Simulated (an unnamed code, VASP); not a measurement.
## One calculation of NaCl, two programs

```
CELL_PARAMETERS angstrom
0.00000 2.80273 2.80273
2.80273 0.00000 2.80273
2.80273 2.80273 0.00000
ATOMIC_POSITIONS crystal
Na 0.00000 0.00000 0.00000
Cl 0.50000 0.50000 0.50000
```

Alike in both runs: task single point; functional PBE; k mesh 8 × 8 × 8; occupations fermi-dirac, width 0.02 eV; no spin polarisation.

```csv
,VASP,unnamed code
version,VASP 6.6.1,unnamed code
potentials or method,"VASP PAW PBE potentials, release 64 (Na_pv, Cl)","plane waves, PAW"
plane-wave cutoff (eV),520,420
valence electrons in the cell,14,16
```

```tsv
	VASP	unnamed code	unnamed code less VASP
gap on the k mesh at the Fermi level (eV)	5.18	5.18	0.000
pressure (GPa)	1.2	1.3	+0.03
```

With one functional, cell and mesh, what is left measures potentials, basis and numerics. VASP's potentials hold 14 valence electrons a cell and the unnamed code's 16, so a difference there can come from the potentials and not from the codes.

Time and hardware:

- unnamed code: 1.6 s of wall time on 2 threads (processor not recorded), started by `dft run input.yaml --threads 2 --pin off --max-ram 2211MiB --backend cpu --events-out ev --progress --plain --runs-dir out`.

Each time is that of a single run on a host shared with other jobs, which can slow it. A time includes anything else that the run computed. The unnamed code was a development build. These times show the scale of the cost.
